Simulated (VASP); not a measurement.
Input of a VASP 6.6.1 run:

File INCAR:

```
SYSTEM = Fe
PREC = Accurate ; ENCUT = 600
EDIFF = 1E-6 ; ISMEAR = 0
SIGMA = 0.05 ; LREAL = .FALSE.
LASPH = .TRUE. ; NELM = 200
ALGO = Normal ; ISIF = 2
LWAVE = .FALSE. ; LCHARG = .FALSE.
ISPIN = 2 ; MAGMOM = 2.55
LORBIT = 11 ; LMAXMIX = 4
GGA = PE ; NBANDS = 14
GGA_COMPAT = .FALSE.
```

KPOINTS

```
regular mesh
0
G
  16 16 16
  0 0 0
```

File POSCAR:

```
Fe
1.0
   -1.4350019627      1.4350019627      1.4350019627
    1.4350019627     -1.4350019627      1.4350019627
    1.4350019627      1.4350019627     -1.4350019627
Fe
1
Direct
    0.0000000000      0.0000000000      0.0000000000
```

Potentials or basis: VASP PAW PBE potentials, release 64 (Fe).

Command:

```console
$ cat potpaw_PBE.64/Fe/POTCAR > POTCAR
$ mpirun -np 1 vasp_std > vasp.out
```

**Question.** Predict the pressure.

**Answer.** -6.7 GPa.

**Question.** Estimate the net moment.

**Answer.** 2.27 μB per cell.

Caveat: the cell stands under tension.

Run time: the PBE single point behind this took 48 s of wall time on one MPI rank of Intel Xeon 8481C. The host was shared with other jobs, which can slow a run.
